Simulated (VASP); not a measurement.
# AlP (F-43m) in VASP: settings compared, part 3 of 3

VASP 6.6.1. Earlier steps stand in the parts before.

### Step 4. G0W0 quasiparticle levels, PBE

POSCAR reads:

```
AlP
1.0
    0.0000000000      2.7255000000      2.7255000000
    2.7255000000      0.0000000000      2.7255000000
    2.7255000000      2.7255000000      0.0000000000
P Al
1 1
Direct
    0.7500000000      0.7500000000      0.7500000000
    0.0000000000      0.0000000000      0.0000000000
```

INCAR.step1 reads:

```
  ALGO = Normal
  EDIFF = 1E-8
  ENCUT = 500
  GGA = PE
  ISMEAR = 0
  LASPH = T
  LCHARG = F
  LREAL = F
  LWAVE = T
  NELM = 60
  PREC = Accurate
  SIGMA = 0.01
```

INCAR.step2 reads:

```
  ALGO = Exact
  EDIFF = 1E-8
  ENCUT = 500
  GGA = PE
  ISMEAR = 0
  ISTART = 1
  LASPH = T
  LCHARG = F
  LOPTICS = T
  LREAL = F
  LWAVE = T
  NBANDS = 124
  NELM = 1
  PREC = Accurate
  SIGMA = 0.01
```

INCAR.step3 reads:

```
  ALGO = EVGW0
  EDIFF = 1E-8
  ENCUT = 500
  ENCUTGW = 120.0
  GGA = PE
  ISMEAR = 0
  ISTART = 1
  LASPH = T
  LCHARG = F
  LREAL = F
  LWAVE = F
  NBANDS = 124
  NBANDSGW = 12
  NELMGW = 1
  NOMEGA = 96
  OMEGAMAX = 20
  PREC = Accurate
  PRECFOCK = Fast
  SIGMA = 0.01
```

KPOINTS reads:

```
k-points
0
Gamma
  6 6 6
```

Potentials or basis: VASP PAW PBE potentials, release 64 (P_GW, Al_GW).

Launch:

```
> cat potpaw_PBE.64/P_GW/POTCAR potpaw_PBE.64/Al_GW/POTCAR > POTCAR
> cp INCAR.step1 INCAR
> mpirun -np 1 vasp_std > vasp.out
> cp INCAR.step2 INCAR
> mpirun -np 1 vasp_std > vasp.out
> cp INCAR.step3 INCAR
> mpirun -np 1 vasp_std > vasp.out
```

OUTCAR:

```text
EDIFF = 1E-8
   ENCUT = 500
   ENCUTGW = 120.0
   GGA = PE
   ISMEAR = 0
   ISTART = 1
   LASPH = T
   LREAL = F
   NELMGW = 1
   PREC = Accurate
   PRECFOCK = Fast

 ion  position               nearest neighbor table
   1  0.750  0.750  0.750-   2 2.36   2 2.36   2 2.36   2 2.36
   2  0.000  0.000  0.000-   1 2.36   1 2.36   1 2.36   1 2.36

  LATTYP: Found a face centered cubic cell.
 ALAT       =     5.4510000000

  Lattice vectors:

 A1 = (   0.0000000000,   2.7255000000,   2.7255000000)
 A2 = (   2.7255000000,   0.0000000000,   2.7255000000)
 A3 = (   2.7255000000,   2.7255000000,   0.0000000000)

Analysis of symmetry for initial positions (statically):
=====================================================================
 Subroutine PRICEL returns:
 Original cell was already a primitive cell.

 Routine SETGRP: Setting up the symmetry group for a
 face centered cubic supercell.

 Subroutine GETGRP returns: Found 24 space group operations
 (whereof 24 operations were pure point group operations)
 out of a pool of 48 trial point group operations.

The static configuration has the point symmetry T_d .

Analysis of symmetry for dynamics (positions and initial velocities):
=====================================================================
 Subroutine PRICEL returns:
 Original cell was already a primitive cell.

 Routine SETGRP: Setting up the symmetry group for a
 face centered cubic supercell.

 Subroutine GETGRP returns: Found 24 space group operations
 (whereof 24 operations were pure point group operations)
 out of a pool of 48 trial point group operations.

The dynamic configuration has the point symmetry T_d .

 Subroutine INISYM returns: Found 24 space group operations
 (whereof 24 operations are pure point group operations),
 and found     1 'primitive' translations

----------------------------------------------------------------------------------------

                                     Primitive cell

  volume of cell :      40.4919

  direct lattice vectors                    reciprocal lattice vectors
     0.000000000  2.725500000  2.725500000    -0.183452578  0.183452578  0.183452578
     2.725500000  0.000000000  2.725500000     0.183452578 -0.183452578  0.183452578
     2.725500000  2.725500000  0.000000000     0.183452578  0.183452578 -0.183452578

  length of vectors
     3.854439064  3.854439064  3.854439064     0.317749185  0.317749185  0.317749185

  position of ions in fractional coordinates (direct lattice)
     0.750000000  0.750000000  0.750000000
     0.000000000  0.000000000  0.000000000

  ion indices of the primitive-cell ions
   primitive index   ion index
                 1           1
                 2           2

----------------------------------------------------------------------------------------

 KPOINTS: k-points

Automatic generation of k-mesh.
 Grid dimensions read from file:
 generate k-points for:    6    6    6

 Generating k-lattice:

  Cartesian coordinates                     Fractional coordinates (reciprocal lattice)
    -0.030575430  0.030575430  0.030575430     0.166666667  0.000000000  0.000000000
     0.030575430 -0.030575430  0.030575430     0.000000000  0.166666667  0.000000000
     0.030575430  0.030575430 -0.030575430     0.000000000  0.000000000  0.166666667

  Length of vectors
     0.052958198  0.052958198  0.052958198

  Shift w.r.t. Gamma in fractional coordinates (k-lattice)
     0.000000000  0.000000000  0.000000000

 Subroutine IBZKPT returns following result:
 ===========================================

 Found     16 irreducible k-points:

 Following reciprocal coordinates:
            Coordinates               Weight
  0.000000  0.000000  0.000000      1.000000
  0.166667  0.000000  0.000000      8.000000
  0.333333  0.000000  0.000000      8.000000
  0.500000  0.000000  0.000000      4.000000
  0.166667  0.166667  0.000000      6.000000
  0.333333  0.166667  0.000000     24.000000
[... 8 lines left out ...]
 -0.333333  0.333333  0.166667     24.000000
 -0.333333  0.500000  0.166667     12.000000
   k-points           NKPTS =     16   k-points in BZ     NKDIM =    216   number of bands    NBANDS=    124
   number of dos      NEDOS =    301   number of ions     NIONS =      2
   total plane-waves  NPLWV =  21952
   dimension x,y,z NGX =    28 NGY =   28 NGZ =   28
   dimension x,y,z NGXF=    56 NGYF=   56 NGZF=   56
   ions per type =               1   1
   NGX,Y,Z   is equivalent  to a cutoff of  12.08, 12.08, 12.08 a.u.
   NGXF,Y,Z  is equivalent  to a cutoff of  24.15, 24.15, 24.15 a.u.
 SYSTEM =  unknown system
   PREC   = accura    normal or accurate (medium, high low for compatibility)
   ISTART =      1    job   : 0-new  1-cont  2-samecut
   ICHARG =      0    charge: 1-file 2-atom 10-const
   ISPIN  =      1    spin polarized calculation?
   LNONCOLLINEAR =      F non collinear calculations
   LSORBIT =      F    spin-orbit coupling
   LASPH  =      T    aspherical Exc in radial PAW
   ENCUT  =  500.0 eV  36.75 Ry    6.06 a.u.   7.03  7.03  7.03*2*pi/ulx,y,z
   NELM   =     60;   NELMIN=  2; NELMDL=  0     # of ELM steps
   EDIFF  = 0.1E-07   stopping-criterion for ELM
   LREAL  =      F    real-space projection
   EDIFFG = 0.1E-06   stopping-criterion for IOM
   NSW    =      0    number of steps for IOM
   IBRION =     -1    ionic relax: 0-MD 1-quasi-New 2-CG
   NFREE  =      0    steps in history (QN), initial steepest desc. (CG)
   ISIF   =      0    stress and relaxation
   ISYM   =      3    0-nonsym 1-usesym 2-fastsym
   POTIM  = 0.5000    time-step for ionic-motion
   TEBEG  =    0.0;   TEEND  =   0.0 temperature during run
   PSTRESS=    0.0 pullay stress
   NELECT =       8.0000    total number of electrons
   NUPDOWN=      -1.0000    fix difference up-down
   EMIN   =  10.00;   EMAX   =-10.00  energy-range for DOS
   EFERMI =   0.00;   METHOD = LEGACY
   ISMEAR =     0;   SIGMA  =   0.01  broadening in eV -4-tet -1-fermi 0-gaus
   EFERMI_NEDOS =   21; number of points for ismear=-14 and -15
   IALGO  =     38    algorithm
   IMIX   =      4    mixing-type and parameters
     AMIX     =   0.40;   BMIX     =  1.00
     AMIX_MAG =   1.60;   BMIX_MAG =  1.00
  volume/ion in A,a.u.               =      20.25       136.63
  Fermi-wavevector in a.u.,A,eV,Ry     =   0.953488  1.801831 12.369596  0.909140
  Thomas-Fermi vector in A             =   2.082148
   LORBIT       =      0    0 simple, 1 ext, 2 COOP (PROOUT), +10 PAW based schemes
   GGA     = PE    functional components
   LHFCALC =     T    Hartree Fock is set to
   PRECFOCK=fast      Normal, Fast or Accurate (Low or Medium for compatibility)
   ENCUT4O =  -1.0   cutoff for four orbital integrals eV
   NKREDX  =     1    reduce k-point grid by
   NKREDY  =     1    reduce k-point grid by
   NKREDZ  =     1    reduce k-point grid by
   AEXX    =    1.0000 exact exchange contribution
   HFSCREEN=    0.0000 screening length (either q_TF or 0.3 A-1)
   HFSCREENC=   0.0000 screening length for correlation (either q_TF or 0.3 A-1)
   ENCUTFOCK=  -1.0 apply spherical cutoff to Coloumb kernel
   IVDW    =     0    specifies the selected vdW correction
   LEPSILON=     F    determine dielectric tensor
   LRPA    =     F    only Hartree local field effects (RPA)
   LRPAFORCE           =     F    calculate RPA forces
   ENCUTGW             = 120.0    cutoff for response function in eV
   ENCUTGWSOFT         =  96.0    soft cutoff for Coulomb kernel in GW response function in eV
   ENCUTLF             =  -1.0    cutoff for local field effects
   NELMGW              =     1    number of iterations in solving QP/BSE equation
   NELMHF              =     1    number of iterations in the inner HF iteration
   NKREDLFX            =     1    NKREDLFY  =   1   NKREDLFZ  =   1
 non-spin polarized calculation
 Gauss-broadening in eV      SIGMA  =   0.01
  energy-cutoff  :      500.00
  volume of cell :       40.49
 maximum number of plane-waves:      1056
  NGX = 16; NGY = 16; NGZ = 16
   NGX = 13   NGY = 13   NGZ = 13
 maximum number of plane-waves:       129

 QP shifts <psi_nk| G(iteration)W_0 |psi_nk>: iteration 1
 for sc-GW calculations column KS-energies equals QP-energies in previous step
 and V_xc(KS)=  KS-energies - (<T + V_ion + V_H > + <T+V_H+V_ion>^1  + <V_x>^1)

 k-point   1 :       0.0000    0.0000    0.0000
  band No.  KS-energies  QP-energies   sigma(KS)   V_xc(KS)     V^pw_x(r,r')   Z            occupation Imag(sigma)

      1      -7.6260      -8.1437     -11.8618     -11.0836     -18.4375       0.6652       2.0000       1.2136
      2       3.9111       3.2975     -12.7795     -11.9716     -13.9779       0.7595       2.0000       0.0312
      3       3.9111       3.2975     -12.7795     -11.9716     -13.9779       0.7595       2.0000       0.0312
      4       3.9111       3.2975     -12.7795     -11.9716     -13.9779       0.7595       2.0000       0.0312
      5       7.2525       7.5751      -9.7343     -10.1530      -5.6525       0.7706       0.0000      -0.0650
      6       8.4740       8.8306      -9.2062      -9.6744      -4.9303       0.7617       0.0000      -0.0744
      7       8.4740       8.8306      -9.2062      -9.6744      -4.9303       0.7617       0.0000      -0.0744
      8       8.4740       8.8306      -9.2062      -9.6744      -4.9303       0.7617       0.0000      -0.0744
      9      12.7265      13.1249      -9.4139      -9.9505      -4.1840       0.7424       0.0000      -0.1867
     10      12.7265      13.1249      -9.4139      -9.9505      -4.1840       0.7424       0.0000      -0.1867
     11      14.2381      14.2262      -7.8378      -7.8219      -2.3248       0.7535       0.0000      -0.3232
     12      16.1990      16.1803      -8.0819      -8.0568      -2.1210       0.7439       0.0000      -0.5750
[... 228 lines left out ...]
      1      -5.2285      -5.6679     -12.8187     -12.1797     -18.5463       0.6877       2.0000       0.8048
      2      -1.1475      -1.8161     -11.3819     -10.4159     -14.6668       0.6922       2.0000       0.1831
      3       0.9861       0.2513     -11.5510     -10.5425     -13.7405       0.7286       2.0000       0.0705
      4       1.2284       0.5121     -11.3950     -10.4207     -13.4012       0.7353       2.0000       0.0625
      5       7.2253       7.3794      -8.9290      -9.1283      -4.9821       0.7729       0.0000      -0.0660
      6       8.2284       8.5321      -9.2852      -9.6810      -5.0997       0.7671       0.0000      -0.0724
      7      11.5795      11.8364      -9.2438      -9.5934      -3.9396       0.7345       0.0000      -0.1824
      8      11.9250      12.2764      -9.8354     -10.3147      -4.5712       0.7333       0.0000      -0.1793
      9      15.1994      15.3954      -9.7269     -10.0009      -3.3669       0.7154       0.0000      -0.4828
     10      15.8282      16.2757     -10.5477     -11.1636      -4.2846       0.7266       0.0000      -0.5029
     11      17.2267      17.3989      -9.6776      -9.9116      -3.2456       0.7365       0.0000      -0.6619
     12      17.9649      18.3404     -10.1684     -10.6793      -3.6358       0.7350       0.0000      -0.7089
```

Run time: 3.6 min. Hardware: 1 thread of Intel Xeon 6975P-C (Granite Rapids), shared host; peak memory 0.76 GiB.

Results:

```
Quasiparticle gap                                   : 2.28 eV
Least direct quasiparticle gap                      : 4.28 eV
Band gap of the starting levels on the mesh         : 1.57 eV
Least direct gap of the starting levels on the mesh : 3.34 eV
```

Caveat: bands, screening cutoff and mesh are small and nothing is extrapolated, so the quasiparticle values aren't converged.
